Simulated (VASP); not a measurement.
Set up this calculation in VASP 6.6.1, as the native input.

- Task: single point
- Functional: PBE
- Potentials or basis: VASP PAW PBE potentials, release 64 (Re, Br)
- Cutoff: 520 eV
- k mesh: 4 × 4 × 4
- Occupations: gaussian, width 0.1 eV
- Spin: collinear spin
- Starting moments: [4.08, 4.08, 0.21, 0.21, 0.2, 0.2] μB
- Dipole correction: no
- Further INCAR settings: ALGO = Normal; EDIFF = 1e-06; NBANDS = 34

The structure of ReBr2 lies in POSCAR:

```
ReBr2
1.0
    5.2699194107      0.0000000000      0.0000000000
    0.0000000000      5.2699194107      0.0000000000
    0.0000000000      0.0000000000      6.6397712012
Re Br
2 4
Direct
    0.0000000000      0.5000000000      0.8038577988
    0.5000000000      0.0000000000      0.1961422012
    0.0000000000      0.0000000000      0.0000000000
    0.5000000000      0.5000000000      0.0000000000
    0.0000000000      0.5000000000      0.4377212797
    0.5000000000      0.0000000000      0.5622787203
```

One way to write it, as run:

INCAR

```
PREC = Accurate ; ENCUT = 520
EDIFF = 1E-6 ; ISMEAR = 0
SIGMA = 0.1 ; LREAL = F
LASPH = T ; NELM = 150
ALGO = Normal ; ISIF = 2
LWAVE = F ; LCHARG = F
ISPIN = 2 ; MAGMOM = 4.08 4.08 0.21 0.21 0.2 0.2
LORBIT = 11 ; LMAXMIX = 4
GGA = PE ; NBANDS = 34
```

KPOINTS

```
regular mesh
0
Gamma
  4 4 4
```

Potentials or basis: VASP PAW PBE potentials, release 64 (Re, Br).

Launch:

```bash
$ cat potpaw_PBE.64/Re/POTCAR potpaw_PBE.64/Br/POTCAR > POTCAR
$ mpirun -np 1 vasp_std > vasp.out
```

Results of the run:

The pressure is 0.0 GPa, the largest force is 0.011 eV/Å and the band gap on the k mesh is zero (filled and empty bands overlap). The net moment is 10.00 μB per cell, the site moments are Re +3.98; Br +0.15 μB and the valence electrons inside the program's atomic spheres are Re 5.28; Br 4.82, 4.86 (each value once).

Caveat: spin-orbit coupling is left out, which moves the levels of the heavy elements.

Run time: 7.5 min on 1 thread of Intel Xeon 8259CL (shared host), peak memory 0.43 GiB.
